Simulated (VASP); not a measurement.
Input of a VASP 6.6.1 run:

File INCAR:

```
PREC = Accurate
ENCUT = 400
EDIFF = 1E-8
ISMEAR = -1
SIGMA = 0.08
LREAL = False
LASPH = True
NELM = 200
ALGO = Normal
ISIF = 2
LWAVE = False
LCHARG = False
MAGMOM = 0 0 0
LORBIT = 11
LSORBIT = True
GGA_COMPAT = False
LORBMOM = True
GGA = PE
LEFG = True
NBANDS = 18
```

File KPOINTS:

```
Automatic mesh
0
Gamma
  18 18 18
```

The input POSCAR:

```
I
1.0
   -1.6174560000      1.6174560000      4.2648080000
    1.6174560000     -1.6174560000      4.2648080000
    1.6174560000      1.6174560000     -4.2648080000
I
1
Direct
    0.0000000000      0.0000000000      0.0000000000
```

Potentials or basis: VASP PAW PBE potentials, release 64 (I).

The run is started by

```bash
$ cat potpaw_PBE.64/I/POTCAR > POTCAR
$ mpirun -np 1 vasp_ncl > vasp.out
```

Problem. What does it give for the pressure?

Solution. 0.5 GPa.

Problem. What does it give for the net moment?

Solution. 0.00 μB per cell.

Stress tensor (GPa, compression positive):
```
0.66 0.00 0.00
0.00 0.66 0.00
0.00 0.00 0.14
```

Caveat: without QUAD_EFG the Cq values of the log hold for a quadrupole moment of 1 mb, not for the nuclei.

Timing: the VASP run behind this took 20 min (wall time) on one MPI rank of virtual AMD Turin. The host was shared with other jobs.
